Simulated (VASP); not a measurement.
# HoO3 in VASP: notebook, part 2 of 2

VASP 6.6.1. Earlier steps stand in the parts before.

## Step 3: Single point, PBE

This run uses another cell than the first one, of 21.47 Å³/atom.

Contents of INCAR:

```
  ALGO = Normal
  EDIFF = 1E-6
  ENCUT = 600
  GGA = PE
  GGA_COMPAT = False
  ISIF = 2
  ISMEAR = 0
  LASPH = True
  LCHARG = True
  LELF = True
  LMAXMIX = 6
  LREAL = False
  LVHAR = True
  LWAVE = False
  NBANDS = 22
  NELM = 200
  PREC = Accurate
  SIGMA = 0.1
```

Contents of KPOINTS:

```
k-points
0
Gamma
  10 10 10
```

Contents of POSCAR:

```
HoO3
1.0
    4.4120304244      0.0000000000      0.0000000000
    0.0000000000      4.4120304244      0.0000000000
    0.0000000000      0.0000000000      4.4120304244
Ho O
1 3
Direct
    0.5000000000      0.5000000000      0.5000000000
    0.5000000000      0.5000000000      0.0000000000
    0.0000000000      0.5000000000      0.5000000000
    0.5000000000      0.0000000000      0.5000000000
```

Potentials or basis: VASP PAW PBE potentials, release 64 (Ho_3, O), 4f in core.

Started as:

```sh
$ cat potpaw_PBE.64/Ho_3/POTCAR potpaw_PBE.64/O/POTCAR > POTCAR
$ mpirun -np 1 vasp_std > vasp.out
```

OUTCAR:

```text
EDIFF = 1E-6
   ENCUT = 600
   GGA = PE
   ISIF = 2
   ISMEAR = 0
   LASPH = True
   LREAL = False
   NELM = 200
   PREC = Accurate

 ion  position               nearest neighbor table
   1  0.500  0.500  0.500-   2 2.21   3 2.21   4 2.21   2 2.21   4 2.21   3 2.21
   2  0.500  0.500  0.000-   1 2.21   1 2.21
   3  0.000  0.500  0.500-   1 2.21   1 2.21
   4  0.500  0.000  0.500-   1 2.21   1 2.21

  LATTYP: Found a simple cubic cell.
 ALAT       =     4.4120304244

  Lattice vectors:

 A1 = (   4.4120304244,   0.0000000000,   0.0000000000)
 A2 = (   0.0000000000,   4.4120304244,   0.0000000000)
 A3 = (   0.0000000000,   0.0000000000,   4.4120304244)

Analysis of symmetry for initial positions (statically):
=====================================================================
 Subroutine PRICEL returns:
 Original cell was already a primitive cell.

 Routine SETGRP: Setting up the symmetry group for a
 simple cubic supercell.

 Subroutine GETGRP returns: Found 48 space group operations
 (whereof 48 operations were pure point group operations)
 out of a pool of 48 trial point group operations.

The static configuration has the point symmetry O_h .

Analysis of symmetry for dynamics (positions and initial velocities):
=====================================================================
 Subroutine PRICEL returns:
 Original cell was already a primitive cell.

 Routine SETGRP: Setting up the symmetry group for a
 simple cubic supercell.

 Subroutine GETGRP returns: Found 48 space group operations
 (whereof 48 operations were pure point group operations)
 out of a pool of 48 trial point group operations.

The dynamic configuration has the point symmetry O_h .

 Subroutine INISYM returns: Found 48 space group operations
 (whereof 48 operations are pure point group operations),
 and found     1 'primitive' translations

----------------------------------------------------------------------------------------

                                     Primitive cell

  volume of cell :      85.8846

  direct lattice vectors                    reciprocal lattice vectors
     4.412030424  0.000000000  0.000000000     0.226653015  0.000000000  0.000000000
     0.000000000  4.412030424  0.000000000     0.000000000  0.226653015  0.000000000
     0.000000000  0.000000000  4.412030424     0.000000000  0.000000000  0.226653015

  length of vectors
     4.412030424  4.412030424  4.412030424     0.226653015  0.226653015  0.226653015

  position of ions in fractional coordinates (direct lattice)
     0.500000000  0.500000000  0.500000000
     0.500000000  0.500000000  0.000000000
     0.000000000  0.500000000  0.500000000
     0.500000000  0.000000000  0.500000000

  ion indices of the primitive-cell ions
   primitive index   ion index
                 1           1
                 2           2
                 3           3
                 4           4

----------------------------------------------------------------------------------------

 KPOINTS: k-points

Automatic generation of k-mesh.
 Grid dimensions read from file:
 generate k-points for:   10   10   10

 Generating k-lattice:

  Cartesian coordinates                     Fractional coordinates (reciprocal lattice)
     0.022665302  0.000000000  0.000000000     0.100000000  0.000000000  0.000000000
     0.000000000  0.022665302  0.000000000     0.000000000  0.100000000  0.000000000
     0.000000000  0.000000000  0.022665302     0.000000000  0.000000000  0.100000000

  Length of vectors
     0.022665302  0.022665302  0.022665302

  Shift w.r.t. Gamma in fractional coordinates (k-lattice)
     0.000000000  0.000000000  0.000000000

 Subroutine IBZKPT returns following result:
 ===========================================

 Found     56 irreducible k-points:

 Following reciprocal coordinates:
            Coordinates               Weight
  0.000000  0.000000  0.000000      1.000000
  0.100000  0.000000  0.000000      6.000000
  0.200000  0.000000  0.000000      6.000000
  0.300000  0.000000  0.000000      6.000000
  0.400000  0.000000  0.000000      6.000000
  0.500000  0.000000  0.000000      3.000000
[... 16 lines left out ...]
  0.200000  0.100000  0.100000     24.000000
  0.300000  0.100000  0.100000     24.000000
 [... further k-points ...]
   k-points           NKPTS =     56   k-points in BZ     NKDIM =     56   number of bands    NBANDS=     22
   number of dos      NEDOS =    301   number of ions     NIONS =      4
   total plane-waves  NPLWV =  46656
   dimension x,y,z NGX =    36 NGY =   36 NGZ =   36
   dimension x,y,z NGXF=    72 NGYF=   72 NGZF=   72
   ions per type =               1   3
   NGX,Y,Z   is equivalent  to a cutoff of  13.56, 13.56, 13.56 a.u.
   NGXF,Y,Z  is equivalent  to a cutoff of  27.13, 27.13, 27.13 a.u.
 SYSTEM =  unknown system
   PREC   = accura    normal or accurate (medium, high low for compatibility)
   ISTART =      0    job   : 0-new  1-cont  2-samecut
   ICHARG =      2    charge: 1-file 2-atom 10-const
   ISPIN  =      1    spin polarized calculation?
   LNONCOLLINEAR =      F non collinear calculations
   LSORBIT =      F    spin-orbit coupling
   LASPH  =      T    aspherical Exc in radial PAW
   ENCUT  =  600.0 eV  44.10 Ry    6.64 a.u.   8.81  8.81  8.81*2*pi/ulx,y,z
   NELM   =    200;   NELMIN=  2; NELMDL= -5     # of ELM steps
   EDIFF  = 0.1E-05   stopping-criterion for ELM
   LREAL  =      F    real-space projection
   EDIFFG = 0.1E-04   stopping-criterion for IOM
   NSW    =      0    number of steps for IOM
   IBRION =     -1    ionic relax: 0-MD 1-quasi-New 2-CG
   NFREE  =      0    steps in history (QN), initial steepest desc. (CG)
   ISIF   =      2    stress and relaxation
   ISYM   =      2    0-nonsym 1-usesym 2-fastsym
   POTIM  = 0.5000    time-step for ionic-motion
   TEBEG  =    0.0;   TEEND  =   0.0 temperature during run
   PSTRESS=    0.0 pullay stress
   NELECT =      27.0000    total number of electrons
   NUPDOWN=      -1.0000    fix difference up-down
   EMIN   =  10.00;   EMAX   =-10.00  energy-range for DOS
   EFERMI =   0.00;   METHOD = LEGACY
   ISMEAR =     0;   SIGMA  =   0.10  broadening in eV -4-tet -1-fermi 0-gaus
   EFERMI_NEDOS =   21; number of points for ismear=-14 and -15
   IALGO  =     38    algorithm
   IMIX   =      4    mixing-type and parameters
     AMIX     =   0.40;   BMIX     =  1.00
     AMIX_MAG =   1.60;   BMIX_MAG =  1.00
  volume/ion in A,a.u.               =      21.47       144.89
  Fermi-wavevector in a.u.,A,eV,Ry     =   1.113160  2.103567 16.859321  1.239125
  Thomas-Fermi vector in A             =   2.249742
   LORBIT       =      0    0 simple, 1 ext, 2 COOP (PROOUT), +10 PAW based schemes
   GGA     = PE    functional components
   LHFCALC =     F    Hartree Fock is set to
   AEXX    =    0.0000 exact exchange contribution
   IVDW    =     0    specifies the selected vdW correction
   LEPSILON=     F    determine dielectric tensor
   LRPA    =     F    only Hartree local field effects (RPA)
 non-spin polarized calculation
 Gauss-broadening in eV      SIGMA  =   0.10
  energy-cutoff  :      600.00
  volume of cell :       85.88
 maximum number of plane-waves:      2897
 NGX is ok and might be reduce to    36
   NGX = 17   NGY = 17   NGZ = 17

 number of electron      26.9999978 magnetization

 Free energy of the ion-electron system (eV)
  ---------------------------------------------------
  ext. energy  EPLUGINS =         0.00000000
  ---------------------------------------------------
  free energy    TOTEN  =       -23.45443547 eV

  energy without entropy =      -23.39125071  energy(sigma->0) =      -23.42284309

 E-fermi :  -3.2988     XC(G=0):  -7.6392

 val. band max:       -3.3085616612   @ k =   0.3000   0.3000   0.2000
 cond. band min:      -3.2965298839   @ k =   0.3000   0.3000   0.2000
 fundamental gap:      0.0120317773
 Fermi energy:        -3.2987734483

 k-point     1 :       0.0000    0.0000    0.0000
  band No.  band energies     occupation
      1     -23.2746      2.00000
      2     -23.2746      2.00000
      3     -23.2746      2.00000
      4     -19.0251      2.00000
      5     -18.7536      2.00000
      6     -18.7536      2.00000
[... 574 lines left out ...]
      6     -18.0518      2.00000
[... 14 lines left out ...]
     21       7.7051      0.00000
     22       9.5984      0.00000

 [... further k-points ...]

------------------------ aborting loop because EDIFF is reached ----------------------------------------

  FORCE on cell =-STRESS in cart. coord.  units (eV):
  Direction    XX          YY          ZZ          XY          YZ          ZX
  --------------------------------------------------------------------------------------
  -------------------------------------------------------------------------------------
  Total        0.3058674      0.3058674      0.3058674      0.0000000      0.0000000      0.0000000
  in kB        5.7059534      5.7059534      5.7059534      0.0000000      0.0000000      0.0000000
  external PRESSURE =       5.7059534 kB  Pullay stress =       0.0000000 kB

 VOLUME and BASIS-vectors are now :
 -----------------------------------------------------------------------------
  energy-cutoff  :      600.00
  volume of cell :       85.88
      direct lattice vectors                 reciprocal lattice vectors
     4.412030424  0.000000000  0.000000000     0.226653015  0.000000000  0.000000000
     0.000000000  4.412030424  0.000000000     0.000000000  0.226653015  0.000000000
     0.000000000  0.000000000  4.412030424     0.000000000  0.000000000  0.226653015

 POSITION                                       TOTAL-FORCE (eV/Angst)
 -----------------------------------------------------------------------------------
      2.20602      2.20602      2.20602         0.000000      0.000000      0.000000
      2.20602      2.20602      0.00000         0.000000      0.000000      0.000000
      0.00000      2.20602      2.20602         0.000000      0.000000      0.000000
      2.20602      0.00000      2.20602         0.000000      0.000000      0.000000
 -----------------------------------------------------------------------------------
    total drift:                                0.000000      0.000000      0.000000

  FREE ENERGIE OF THE ION-ELECTRON SYSTEM (eV)
  ---------------------------------------------------
  free  energy   TOTEN  =       -23.4544354745 eV

  energy  without entropy=      -23.3912507117  energy(sigma->0) =      -23.42284309
```

stdout:

```text
POSCAR found type information on POSCAR HoO
 POSCAR found :  2 types and       4 ions
 scaLAPACK will be used
 LDA part: xc-table for (Slater+PW92), standard interpolation
 POSCAR, INCAR and KPOINTS ok, starting setup
 FFT: planning ... GRIDC
 FFT: planning ... GRID_SOFT
 FFT: planning ... GRID
 WAVECAR not read
 entering main loop
```

It took 38 s on 1 thread of Intel Xeon 6975P-C (Granite Rapids), shared host; peak memory 0.27 GiB.

What came out:

```
Free energy            : -23.4544 eV
Pressure               : 0.6 GPa
Band gap on the k mesh : zero (an odd number of electrons rules out a gap without spin polarisation)
```

Caveat: spin-orbit coupling is left out, which moves the levels of the heavy elements; the 4f electrons are frozen in the core, so they carry no moment and show no levels; an odd number of electrons without spin polarisation forces a metal; a magnetic or distorted state may lie lower; the run has no spin polarisation. With open d or f shells a metallic result of PBE can be an artefact of self-interaction; +U or a hybrid may open a gap.
